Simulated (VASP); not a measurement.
# FePb3 (Pm-3m) in VASP: single point with PBE

Aim: the single point of FePb3 with PBE.

Program: VASP 6.6.1. These are calculated values, not measurements. Logs are shortened: lines on timing, memory, paths and dates and some standing lists are left out, and cuts for length are marked.

## 1. The cell of the first run

The structure is cubic, space group Pm-3m (No. 221). Conventional cell: a = 4.608 Å, b = 4.608 Å, c = 4.608 Å, α = 90.00°, β = 90.00°, γ = 90.00°. Within 4.3 Å of Pb (site symmetry 4/mmm) lie 8 Pb at 3.26 Å and 4 Fe at 3.26 Å. Fe (site symmetry m-3m) has 12 Pb at 3.26 Å within 4.3 Å.

## 2. Single point, PBE

File INCAR:

```
ALGO = Normal
EDIFF = 1E-6
ENCUT = 600
GGA = PE
GGA_COMPAT = F
ISIF = 2
ISMEAR = -1
LASPH = T
LCHARG = F
LREAL = F
LWAVE = F
NBANDS = 33
NELM = 120
PREC = Accurate
SIGMA = 0.1
```

File KPOINTS:

```
k-points
0
Gamma
  4 4 4
```

File POSCAR:

```
FePb3
1.0
    4.6084850000      0.0000000000      0.0000000000
    0.0000000000      4.6084850000      0.0000000000
    0.0000000000      0.0000000000      4.6084850000
Pb Fe
3 1
Direct
    0.0000000000      0.5000000000      0.5000000000
    0.5000000000      0.0000000000      0.5000000000
    0.5000000000      0.5000000000      0.0000000000
    0.0000000000      0.0000000000      0.0000000000
```

Potentials or basis: VASP PAW PBE potentials, release 64 (Pb_d, Fe).

Launch:

```
$ cat potpaw_PBE.64/Pb_d/POTCAR potpaw_PBE.64/Fe/POTCAR > POTCAR
$ mpirun -np 1 vasp_std > vasp.out
```

OUTCAR:

```text
EDIFF = 1E-6
   ENCUT = 600
   GGA = PE
   ISIF = 2
   ISMEAR = -1
   LASPH = T
   LREAL = F
   NELM = 120
   PREC = Accurate

 ion  position               nearest neighbor table
   1  0.000  0.500  0.500-   2 3.26   3 3.26   4 3.26   3 3.26   4 3.26   2 3.26   4 3.26   4 3.26
                             2 3.26   3 3.26   3 3.26   2 3.26
   2  0.500  0.000  0.500-   1 3.26   3 3.26   4 3.26   3 3.26   4 3.26   1 3.26   3 3.26   3 3.26
                             1 3.26   4 3.26   4 3.26   1 3.26
   3  0.500  0.500  0.000-   1 3.26   2 3.26   4 3.26   1 3.26   2 3.26   2 3.26   4 3.26   2 3.26
                             1 3.26   4 3.26   1 3.26   4 3.26
   4  0.000  0.000  0.000-   1 3.26   2 3.26   3 3.26   1 3.26   2 3.26   1 3.26   3 3.26   1 3.26
                             2 3.26   3 3.26   2 3.26   3 3.26

  LATTYP: Found a simple cubic cell.
 ALAT       =     4.6084850000

  Lattice vectors:

 A1 = (   4.6084850000,   0.0000000000,   0.0000000000)
 A2 = (   0.0000000000,   4.6084850000,   0.0000000000)
 A3 = (   0.0000000000,   0.0000000000,   4.6084850000)

Analysis of symmetry for initial positions (statically):
=====================================================================
 Subroutine PRICEL returns:
 Original cell was already a primitive cell.

 Routine SETGRP: Setting up the symmetry group for a
 simple cubic supercell.

 Subroutine GETGRP returns: Found 48 space group operations
 (whereof 48 operations were pure point group operations)
 out of a pool of 48 trial point group operations.

The static configuration has the point symmetry O_h .

Analysis of symmetry for dynamics (positions and initial velocities):
=====================================================================
 Subroutine PRICEL returns:
 Original cell was already a primitive cell.

 Routine SETGRP: Setting up the symmetry group for a
 simple cubic supercell.

 Subroutine GETGRP returns: Found 48 space group operations
 (whereof 48 operations were pure point group operations)
 out of a pool of 48 trial point group operations.

The dynamic configuration has the point symmetry O_h .

 Subroutine INISYM returns: Found 48 space group operations
 (whereof 48 operations are pure point group operations),
 and found     1 'primitive' translations

----------------------------------------------------------------------------------------

                                     Primitive cell

  volume of cell :      97.8756

  direct lattice vectors                    reciprocal lattice vectors
     4.608485000  0.000000000  0.000000000     0.216991050  0.000000000  0.000000000
     0.000000000  4.608485000  0.000000000     0.000000000  0.216991050  0.000000000
     0.000000000  0.000000000  4.608485000     0.000000000  0.000000000  0.216991050

  length of vectors
     4.608485000  4.608485000  4.608485000     0.216991050  0.216991050  0.216991050

  position of ions in fractional coordinates (direct lattice)
     0.000000000  0.500000000  0.500000000
     0.500000000  0.000000000  0.500000000
     0.500000000  0.500000000  0.000000000
     0.000000000  0.000000000  0.000000000

  ion indices of the primitive-cell ions
   primitive index   ion index
                 1           1
                 2           2
                 3           3
                 4           4

----------------------------------------------------------------------------------------

 KPOINTS: k-points

Automatic generation of k-mesh.
 Grid dimensions read from file:
 generate k-points for:    4    4    4

 Generating k-lattice:

  Cartesian coordinates                     Fractional coordinates (reciprocal lattice)
     0.054247763  0.000000000  0.000000000     0.250000000  0.000000000  0.000000000
     0.000000000  0.054247763  0.000000000     0.000000000  0.250000000  0.000000000
     0.000000000  0.000000000  0.054247763     0.000000000  0.000000000  0.250000000

  Length of vectors
     0.054247763  0.054247763  0.054247763

  Shift w.r.t. Gamma in fractional coordinates (k-lattice)
     0.000000000  0.000000000  0.000000000

 Subroutine IBZKPT returns following result:
 ===========================================

 Found     10 irreducible k-points:

 Following reciprocal coordinates:
            Coordinates               Weight
  0.000000  0.000000  0.000000      1.000000
  0.250000  0.000000  0.000000      6.000000
  0.500000  0.000000  0.000000      3.000000
  0.250000  0.250000  0.000000     12.000000
  0.500000  0.250000  0.000000     12.000000
  0.500000  0.500000  0.000000      3.000000
  0.250000  0.250000  0.250000      8.000000
  0.500000  0.250000  0.250000     12.000000
  0.500000  0.500000  0.250000      6.000000
  0.500000  0.500000  0.500000      1.000000
   k-points           NKPTS =     10   k-points in BZ     NKDIM =     10   number of bands    NBANDS=     33
   number of dos      NEDOS =    301   number of ions     NIONS =      4
   total plane-waves  NPLWV =  64000
   dimension x,y,z NGX =    40 NGY =   40 NGZ =   40
   dimension x,y,z NGXF=    80 NGYF=   80 NGZF=   80
   ions per type =               3   1
   NGX,Y,Z   is equivalent  to a cutoff of  14.43, 14.43, 14.43 a.u.
   NGXF,Y,Z  is equivalent  to a cutoff of  28.86, 28.86, 28.86 a.u.
 SYSTEM =  unknown system
   PREC   = accura    normal or accurate (medium, high low for compatibility)
   ISTART =      0    job   : 0-new  1-cont  2-samecut
   ICHARG =      2    charge: 1-file 2-atom 10-const
   ISPIN  =      1    spin polarized calculation?
   LNONCOLLINEAR =      F non collinear calculations
   LSORBIT =      F    spin-orbit coupling
   LASPH  =      T    aspherical Exc in radial PAW
   ENCUT  =  600.0 eV  44.10 Ry    6.64 a.u.   9.20  9.20  9.20*2*pi/ulx,y,z
   NELM   =    120;   NELMIN=  2; NELMDL= -5     # of ELM steps
   EDIFF  = 0.1E-05   stopping-criterion for ELM
   LREAL  =      F    real-space projection
   EDIFFG = 0.1E-04   stopping-criterion for IOM
   NSW    =      0    number of steps for IOM
   IBRION =     -1    ionic relax: 0-MD 1-quasi-New 2-CG
   NFREE  =      0    steps in history (QN), initial steepest desc. (CG)
   ISIF   =      2    stress and relaxation
   ISYM   =      2    0-nonsym 1-usesym 2-fastsym
   POTIM  = 0.5000    time-step for ionic-motion
   TEBEG  =    0.0;   TEEND  =   0.0 temperature during run
   PSTRESS=    0.0 pullay stress
   NELECT =      50.0000    total number of electrons
   NUPDOWN=      -1.0000    fix difference up-down
   EMIN   =  10.00;   EMAX   =-10.00  energy-range for DOS
   EFERMI =   0.00;   METHOD = LEGACY
   ISMEAR =    -1;   SIGMA  =   0.10  broadening in eV -4-tet -1-fermi 0-gaus
   EFERMI_NEDOS =   21; number of points for ismear=-14 and -15
   IALGO  =     38    algorithm
   IMIX   =      4    mixing-type and parameters
     AMIX     =   0.40;   BMIX     =  1.00
     AMIX_MAG =   1.60;   BMIX_MAG =  1.00
  volume/ion in A,a.u.               =      24.47       165.12
  Fermi-wavevector in a.u.,A,eV,Ry     =   1.308700  2.473084 23.302627  1.712695
  Thomas-Fermi vector in A             =   2.439349
   LORBIT       =      0    0 simple, 1 ext, 2 COOP (PROOUT), +10 PAW based schemes
   GGA     = PE    functional components
   LHFCALC =     F    Hartree Fock is set to
   AEXX    =    0.0000 exact exchange contribution
   IVDW    =     0    specifies the selected vdW correction
   LEPSILON=     F    determine dielectric tensor
   LRPA    =     F    only Hartree local field effects (RPA)
 non-spin polarized calculation
  energy-cutoff  :      600.00
  volume of cell :       97.88
 maximum number of plane-waves:      3294
 NGX is ok and might be reduce to    40

 number of electron      50.0000003 magnetization

 Free energy of the ion-electron system (eV)
  ---------------------------------------------------
  ext. energy  EPLUGINS =         0.00000000
  ---------------------------------------------------
  free energy    TOTEN  =       -15.70873671 eV

  energy without entropy =      -15.39946277  energy(sigma->0) =      -15.55409974

 E-fermi :   7.5704     XC(G=0): -10.7996

 val. band max:        7.5668320992   @ k =   0.5000   0.5000   0.2500
 cond. band min:       7.5746372292   @ k =   0.5000   0.5000   0.5000
 fundamental gap:      0.0078051299
 Fermi energy:         7.5703706832

 k-point     1 :       0.0000    0.0000    0.0000
  band No.  band energies     occupation
      1      -9.7763      2.00000
      2      -9.7763      2.00000
      3      -9.7763      2.00000
      4      -9.7735      2.00000
      5      -9.5095      2.00000
      6      -9.5095      2.00000
[... 25 lines left out ...]
     32      12.0461      0.00000
     33      12.0461      0.00000

 k-point     2 :       0.2500    0.0000    0.0000
  band No.  band energies     occupation
      1      -9.7631      2.00000
      2      -9.7022      2.00000
      3      -9.6814      2.00000
      4      -9.6814      2.00000
      5      -9.4969      2.00000
      6      -9.4481      2.00000
[... 25 lines left out ...]
     32      12.1013      0.00000
     33      12.1013      0.00000

 k-point     3 :       0.5000    0.0000    0.0000
  band No.  band energies     occupation
      1      -9.7490      2.00000
      2      -9.5981      2.00000
      3      -9.4772      2.00000
      4      -9.4639      2.00000
      5      -9.4639      2.00000
      6      -9.4154      2.00000
[... 25 lines left out ...]
     32      13.0741      0.00000
     33      13.5103      0.00000

 k-point     4 :       0.2500    0.2500    0.0000
  band No.  band energies     occupation
      1      -9.6961      2.00000
      2      -9.6806      2.00000
      3      -9.6438      2.00000
      4      -9.5998      2.00000
      5      -9.4700      2.00000
      6      -9.4024      2.00000
[... 169 lines left out ...]
     32      12.7554      0.00000
     33      13.9116      0.00000

 k-point     9 :       0.5000    0.5000    0.2500
  band No.  band energies     occupation
      1      -9.6113      2.00000
      2      -9.6113      2.00000
      3      -9.6012      2.00000
      4      -9.5147      2.00000
      5      -9.5147      2.00000
      6      -9.4947      2.00000
[... 25 lines left out ...]
     32      14.6273      0.00000
     33      15.4017      0.00000

 k-point    10 :       0.5000    0.5000    0.5000
  band No.  band energies     occupation
      1      -9.6498      2.00000
      2      -9.6498      2.00000
      3      -9.6498      2.00000
      4      -9.5407      2.00000
      5      -9.5407      2.00000
      6      -9.5407      2.00000
[... 25 lines left out ...]
     32      15.3839      0.00000
     33      15.3839      0.00000

------------------------ aborting loop because EDIFF is reached ----------------------------------------

  FORCE on cell =-STRESS in cart. coord.  units (eV):
  Direction    XX          YY          ZZ          XY          YZ          ZX
  --------------------------------------------------------------------------------------
  -------------------------------------------------------------------------------------
  Total        1.5557216      1.5557216      1.5557216     -0.0000000     -0.0000000      0.0000000
  in kB       25.4664223     25.4664223     25.4664223     -0.0000000     -0.0000000      0.0000000
  external PRESSURE =      25.4664223 kB  Pullay stress =       0.0000000 kB

 VOLUME and BASIS-vectors are now :
 -----------------------------------------------------------------------------
  energy-cutoff  :      600.00
  volume of cell :       97.88
      direct lattice vectors                 reciprocal lattice vectors
     4.608485000  0.000000000  0.000000000     0.216991050  0.000000000  0.000000000
     0.000000000  4.608485000  0.000000000     0.000000000  0.216991050  0.000000000
     0.000000000  0.000000000  4.608485000     0.000000000  0.000000000  0.216991050

 POSITION                                       TOTAL-FORCE (eV/Angst)
 -----------------------------------------------------------------------------------
      0.00000      2.30424      2.30424         0.000000      0.000000      0.000000
      2.30424      0.00000      2.30424         0.000000      0.000000      0.000000
      2.30424      2.30424      0.00000         0.000000      0.000000      0.000000
      0.00000      0.00000      0.00000         0.000000      0.000000      0.000000
 -----------------------------------------------------------------------------------
    total drift:                               -0.000000     -0.000000     -0.000000

  FREE ENERGIE OF THE ION-ELECTRON SYSTEM (eV)
  ---------------------------------------------------
  free  energy   TOTEN  =       -15.7087367125 eV

  energy  without entropy=      -15.3994627737  energy(sigma->0) =      -15.55409974
```

It took 47 s on 1 thread of Intel Xeon 8481C, shared host; peak memory 0.25 GiB.

Results:

```yaml
Free_energy: -15.7087 eV
Pressure: 2.5 GPa
Band_gap_on_the_k_mesh: zero (bands 25 and 26 overlap by 0.33 eV)
```

Caveat: spin-orbit coupling is left out, which moves the levels of the heavy elements; the run has no spin polarisation.
